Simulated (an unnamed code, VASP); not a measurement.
ZnSe in VASP and in the unnamed code

```
CELL_PARAMETERS angstrom
0.00000 2.83380 2.83380
2.83380 0.00000 2.83380
2.83380 2.83380 0.00000
ATOMIC_POSITIONS crystal
Zn 0.00000 0.00000 0.00000
Se 0.75000 0.75000 0.75000
```

Alike in both runs: task relaxation of cell and atoms; functional LDA; k mesh 8 × 8 × 8; no spin polarisation.

|  | VASP | unnamed code |
| --- | --- | --- |
| version | VASP 6.6.1 | unnamed code |
| potentials or method | VASP PAW LDA potentials, release 64 (Zn, Se) | PAW with the unnamed code's default frozen-core files, scalar-relativistic |
| plane-wave cutoff (eV) | 600 | 420 |
| occupations | gaussian, width 0.01 eV | fixed |
| valence electrons in the cell | 18 | 28 |

```tsv
	VASP	unnamed code	unnamed code less VASP
relaxed volume (Å³/atom)	21.67	21.57	-0.102
relaxed length of the cell vector where the two differ most in proportion (Å)	3.943	3.937	-0.0062
```

LDA's correlation is that of Perdew and Zunger in VASP and of Perdew and Wang (1992) in the unnamed code. VASP's potentials hold 18 valence electrons a cell and the unnamed code's 28, so a difference there can come from the potentials and not from the codes.

How long it took:

|  | VASP | unnamed code |
| --- | --- | --- |
| wall time | not given | 9.1 s |
| run on | 1 core | 1 thread |
| processor | Intel Xeon 6975P-C (Granite Rapids) | Arm Neoverse V1 |
| launch command | `mpirun -np 1 vasp_std > vasp.out` | `dft run input.yaml --threads 1 --pin off --max-ram 3072MiB --backend cpu --events-out ev --progress --plain --runs-dir out` |

Each run was timed once on a shared host, so it is rough. The unnamed code's time covers its whole relaxation, of 5 steps. The unnamed code was a development build. These times show the scale of the cost.
